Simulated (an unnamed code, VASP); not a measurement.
# TlBr in VASP and in the unnamed code

POSCAR

```
TlBr
1.0
    4.0060040000      0.0000000000      0.0000000000
    0.0000000000      4.0060040000      0.0000000000
    0.0000000000      0.0000000000      4.0060040000
Tl Br
1 1
Direct
    0.0000000000      0.0000000000      0.0000000000
    0.5000000000      0.5000000000      0.5000000000
```

The input INCAR.step1:

```
  ALGO = Normal
  EDIFF = 1E-5
  ENCUT = 550
  GGA = PE
  GGA_COMPAT = False
  ISMEAR = -5
  LASPH = True
  LCHARG = False
  LREAL = False
  LWAVE = True
  NBANDS = 17
  NELM = 120
  PREC = Accurate
  SIGMA = 0.1
```

Contents of INCAR.step2:

```
  ALGO = Normal
  EDIFF = 1E-6
  ENCUT = 550
  GGA_COMPAT = False
  ISIF = 2
  ISMEAR = -5
  ISTART = 1
  LASPH = True
  LCHARG = False
  LMIXTAU = True
  LREAL = False
  LWAVE = False
  METAGGA = R2SCAN
  NBANDS = 17
  NELM = 120
  PREC = Accurate
  SIGMA = 0.1
```

Contents of KPOINTS:

```
k-points
0
Gamma
  6 6 6
```

Input for the unnamed code:

```yaml
crystal:
  lattice:
    - [4.006004, 0.0, 0.0]
    - [0.0, 4.006004, 0.0]
    - [0.0, 0.0, 4.006004]
  atoms:
    - { symbol: Tl, position: [0.0, 0.0, 0.0] }
    - { symbol: Br, position: [0.5, 0.5, 0.5] }
  symmetry: { tolerance: 0.0003 }
kpoints:
  mp_grid: { grid: [6, 6, 6], shift: [0, 0, 0] }
  band_path:
    path:
      - [0.0, 0.0, 0.0]
      - [0.0, 0.5, 0.0]
      - [0.5, 0.5, 0.0]
      - [0.0, 0.0, 0.0]
      - [0.5, 0.5, 0.5]
      - [0.0, 0.5, 0.0]
      - [0.5, 0.5, 0.5]
      - [0.5, 0.5, 0.0]
    npoints: 8
magnetization:
  spin_polarized: false
scf:
  occupations: { method: tetrahedron }
  lower_state_search: "off"
  max_iter: 200
hamiltonian:
  pseudopotentials: { kind: paw }
  xc: r2scan
basis:
  ecutwfc: 500
  fft_grid_basis: typed
output:
  forces: true
  stress: true
  eigenvalues: true
  bader: true
  populations: true
  elf: true
  write_potential: true
  volumetric_format: npy
  dos:
    e_range: [-12, 8]
    de: 0.05
    projected: { site_lists: { Br: [Br], Tl: [Tl] } }
checkpoint:
  read: saved_state
```

Alike in both runs: task single point; functional r2SCAN; k mesh 6 × 6 × 6; occupations tetrahedron; no spin polarisation.

|  | VASP | unnamed code |
| --- | --- | --- |
| version | VASP 6.6.1 | unnamed code |
| potentials or method | VASP PAW PBE potentials, release 64 (Tl_d, Br), cutoff 550 eV | PAW plane waves |
| valence electrons in the cell | 20 | 20 |

|  | VASP | unnamed code | unnamed code less VASP |
| --- | --- | --- | --- |
| gap on the k mesh at the Fermi level (eV) | 2.35 | 2.35 | -0.006 |
| pressure (GPa) | -0.2 | -0.2 | +0.03 |

VASP's potentials were made for PBE, not for r2SCAN. With one functional, cell and mesh, what is left measures potentials, basis and numerics. The unnamed code's warnings: band table not solved further, product built on unsolved table, tetrahedron derivatives may miss energy slope.

Neither program's run includes spin-orbit coupling.
